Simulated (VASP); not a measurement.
## Be2Cd: relaxation of cell and atoms with PBE

Crystal: Be2Cd.

```xyz
6
Lattice="4.9119 0.0000 0.0000 0.0000 5.0614 0.0000 0.0000 0.0000 3.3061" Properties=species:S:1:pos:R:3 pbc="T T T"
Be    1.1052    4.1757    1.6530
Be    3.5611    3.4165    0.0000
Be    3.8067    0.8858    1.6530
Be    1.3508    1.6450    0.0000
Cd    2.4559    2.5307    1.6530
Cd    0.0000    0.0000    0.0000
```

| Quantity | Value |
| --- | --- |
| Program | VASP 6.6.1 |
| Task | relaxation of cell and atoms |
| Functional | PBE |
| Potentials or basis | VASP PAW PBE potentials, release 64 (Be, Cd_sv_GW) |
| Cutoff | 630 eV |
| k mesh | 4 × 4 × 6 |
| Occupations | gaussian, width 0.1 eV |
| Spin | no spin polarisation |
| Dipole correction | no |
| Further INCAR settings | ALGO = Normal; EDIFF = 1e-07; IBRION = 2; EDIFFG = -0.04; NSW = 90; ISIF = 3 |

```json
{
 "Relaxed volume": "13.09 Å³/atom",
 "Relaxed cell": "a = 7.043 Å, b = 2.781 Å, c = 4.009 Å, α = 90.00°, β = 90.00°, γ = 90.00°",
 "Space group after relaxing (to 0.1 Å)": "Immm (No. 71)",
 "Energy gained by relaxing": "1023.9 meV/atom",
 "Ionic steps": "40",
 "Pressure after relaxing": "0.1 GPa",
 "Largest force after relaxing": "0.007 eV/Å",
 "Band gap on the k mesh": "zero (bands 24 and 25 overlap by 2.84 eV)"
}
```

Forces on the atoms (eV/Å):
```
Be   0.007  0.002  0.000
Be   0.007 -0.002  0.000
Be  -0.007 -0.002  0.000
Be  -0.007  0.002  0.000
Cd   0.000  0.000  0.000
Cd   0.000  0.000  0.000
```

Stress tensor (GPa, compression positive):
```
 0.33  0.00  0.00
 0.00 -0.32  0.00
 0.00  0.00  0.26
```

Step by step:
```tsv
step	energy change (eV)	largest force (eV/Å)	pressure (GPa)	volume (Å³)
1	0.0000	0.5173	28.36	82.19
2	-1.9032	0.2744	-2.27	114.53
3	-1.9379	0.2832	0.11	109.12
4	-1.9382	0.2821	-0.18	109.71
5	-1.9620	0.2855	-0.24	109.65
6	-2.0465	0.2765	-0.48	109.43
7	-2.3144	0.3691	-0.89	108.81
8	-3.2208	0.4181	-2.45	106.87
9	-4.5543	0.3684	-4.13	100.03
10	-4.7558	0.4662	-4.26	95.07
11	-4.7303	0.4475	-4.26	97.25
12	-4.7446	0.4494	-4.23	96.95
13	-4.7840	0.4442	-4.15	96.05
14	-4.8514	0.4428	-3.89	94.19
15	-4.9513	0.3662	-3.01	90.22
16	-5.1026	0.3073	-2.40	88.49
17	-5.5281	0.2718	0.33	83.08
18	-4.8027	0.3321	15.01	71.32
19	-5.6726	0.3387	2.14	80.53
20	-5.6908	0.3857	3.53	78.87
21	-5.7558	0.3823	1.63	80.08
22	-5.8307	0.3871	-3.63	83.74
23	-5.8830	0.4049	-3.09	83.01
24	-5.9300	0.4516	-2.15	81.80
25	-5.9143	0.6552	0.02	79.29
26	-5.9418	0.5227	-1.39	80.85
27	-6.0149	0.3855	0.35	79.28
28	-6.0485	0.2055	3.28	77.10
29	-6.0899	0.1412	1.16	78.20
30	-6.0981	0.1349	-0.47	79.10
31	-6.1284	0.0929	-1.36	79.51
32	-6.1309	0.0784	-1.67	79.65
33	-6.1354	0.0700	1.02	78.01
34	-6.1374	0.0734	0.05	78.60
35	-6.1390	0.0601	0.10	78.45
36	-6.1397	0.0473	0.18	78.25
37	-6.1409	0.0380	0.15	78.28
38	-6.1428	0.0102	0.07	78.39
39	-6.1429	0.0042	0.06	78.42
40	-6.1432	0.0067	0.09	78.54
```

Final structure:
```
Be Cd
1.0
     7.04272    0.00000    0.00000
     0.00000    2.78129    0.00000
     0.00000    0.00000    4.00938
Be Cd
4 2
Direct
  0.20209 0.99963 0.50000
  0.70209 0.50037 0.00000
  0.79791 0.00037 0.50000
  0.29791 0.49963 0.00000
  0.50000 0.50000 0.50000
  0.00000 0.00000 0.00000
```

Levels at points of the mesh, in eV from the Fermi level:
```
           k point  band 21  band 22  band 23  band 24  band 25  band 26  band 27  band 28
(0.00, 0.00, 0.00)    -7.18    -2.95    -0.36     0.28     1.56     2.18     2.35     3.10
(0.50, 0.00, 0.00)    -3.68    -3.68    -1.84    -1.84     1.86     1.86     5.42     5.42
(0.00, 0.50, 0.00)    -2.78    -2.78    -1.99    -1.99     1.69     1.69     3.68     3.68
(0.50, 0.50, 0.00)    -3.95    -3.95     0.91     0.91     1.04     1.04     1.65     1.65
(0.00, 0.00, 0.50)    -5.03    -5.03    -4.59    -4.59     3.38     3.38     4.92     4.92
(0.50, 0.00, 0.50)    -6.74    -6.74    -2.63    -2.63     0.84     0.84     7.68     7.68
(0.00, 0.50, 0.50)    -2.86    -2.86    -2.66    -2.66    -1.14    -1.14     1.82     1.82
(0.50, 0.50, 0.50)    -2.88    -2.88    -2.39    -2.39    -1.92    -1.92     2.85     2.85
```

Wall time 23 min on 1 thread of Intel(R) Xeon(R) 6975P-C (Granite Rapids), with other jobs on the host, peak memory 0.31 GiB.

Caveat: a cell axis changed by over 15 % at a fixed basis, so the end point is rough.
